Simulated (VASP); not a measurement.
Si:

```xyz
8
Lattice="-3.3278 3.3278 3.3278 3.3278 -3.3278 3.3278 3.3278 3.3278 -3.3278" Properties=species:S:1:pos:R:3 pbc="T T T"
Si    0.9880   -0.9880    2.3398
Si    2.3398    0.9880   -0.9880
Si   -0.9880    2.3398    0.9880
Si    0.9880    0.9880    0.9880
Si   -0.9880    0.9880    4.3158
Si    4.3158   -0.9880    0.9880
Si    0.9880    4.3158   -0.9880
Si    2.3398    2.3398    2.3398
```

```yaml
Program: VASP 6.6.1
Task: relaxation of cell and atoms
Functional: PBEsol
Potentials_or_basis: VASP PAW PBE potentials, release 64 (Si)
Cutoff: 600 eV
k_mesh: 8 × 8 × 8
Occupations: gaussian, width 0.1 eV
Spin: no spin polarisation
```

At the start: pressure -1.9 GPa; volume 18.43 Å³/atom.

Question: Where does the relaxation end?

Answer: Over 5 steps the energy falls by 2.8 meV/atom and the volume is 18.00 Å³/atom (-2.3 %); space group Ia-3 (No. 206, to 0.1 Å) before and after.

The path:
```
step  energy change (eV)  largest force (eV/Å)  pressure (GPa)  volume (Å³)
   1              0.0000                0.0271           -1.93       147.41
   2             -0.0123                0.1600            1.25       142.73
   3             -0.0185                0.1105            0.04       144.42
   4             -0.0215                0.0435            0.02       144.15
   5             -0.0221                0.0000            0.02       143.97
```

Final structure:
```
Si
1.0
    -3.30168    3.30168    3.30168
     3.30168   -3.30168    3.30168
     3.30168    3.30168   -3.30168
Si
8
Direct
  0.20474 0.50000 0.00000
  0.00000 0.20474 0.50000
  0.50000 0.00000 0.20474
  0.29526 0.29526 0.29526
  0.79526 0.50000 0.00000
  0.00000 0.79526 0.50000
  0.50000 0.00000 0.79526
  0.70474 0.70474 0.70474
```

Caveat: the PAW data sets were made with another functional, which shifts forces and pressure a little.

The PBEsol cell relaxation behind this (8 atoms in its input) took 9.5 min (wall time) on one MPI rank of Intel Xeon 8259CL. The command was `mpirun -np 1 vasp_std > vasp.out`. The host was shared with other jobs.
